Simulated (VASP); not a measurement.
# Rb: single point with PBEsol

Rb:

```xyz
3
Lattice="0.0000 5.3358 5.3358 5.3358 0.0000 5.3358 5.3358 5.3358 0.0000" Properties=species:S:1:pos:R:3 pbc="T T T"
Rb    2.6679    2.6679    2.6679
Rb    8.0037    8.0037    8.0037
Rb    5.3358    5.3358    5.3358
```

This isn't the form of Rb at room conditions, which is bcc.

| Item | Value |
| --- | --- |
| Program | VASP 6.6.1 |
| Task | single point |
| Functional | PBEsol |
| Potentials or basis | VASP PAW PBE potentials, release 64 (Rb_sv) |
| Cutoff | 500 eV |
| k mesh | 4 × 4 × 4 |
| Occupations | methfessel-paxton, width 0.1 eV |
| Spin | no spin polarisation |
| Dipole correction | no |
| Further INCAR settings | ALGO = Normal; EDIFF = 1e-06; NBANDS = 20 |

The pressure is 0.1 GPa and the band gap on the k mesh is zero (an odd number of electrons rules out a gap without spin polarisation).

Levels at points of the mesh, in eV from the Fermi level:
```tsv
k point	band 10	band 11	band 12	band 13	band 14	band 15	band 16	band 17
(0.00, 0.00, 0.00)	-12.97	-12.97	-12.97	-1.79	1.65	1.65	1.65	1.69
(0.50, 0.00, 0.00)	-12.98	-12.96	-12.96	-0.81	-0.43	1.47	1.47	1.69
(0.50, 0.50, 0.00)	-13.01	-12.96	-12.96	-0.38	-0.21	0.63	0.74	1.25
```

Wall time 39 s on 1 thread of Intel Xeon 8481C, on a shared host, peak memory 0.41 GiB.

Caveat: the PAW data sets were made with another functional, which shifts forces and pressure a little.
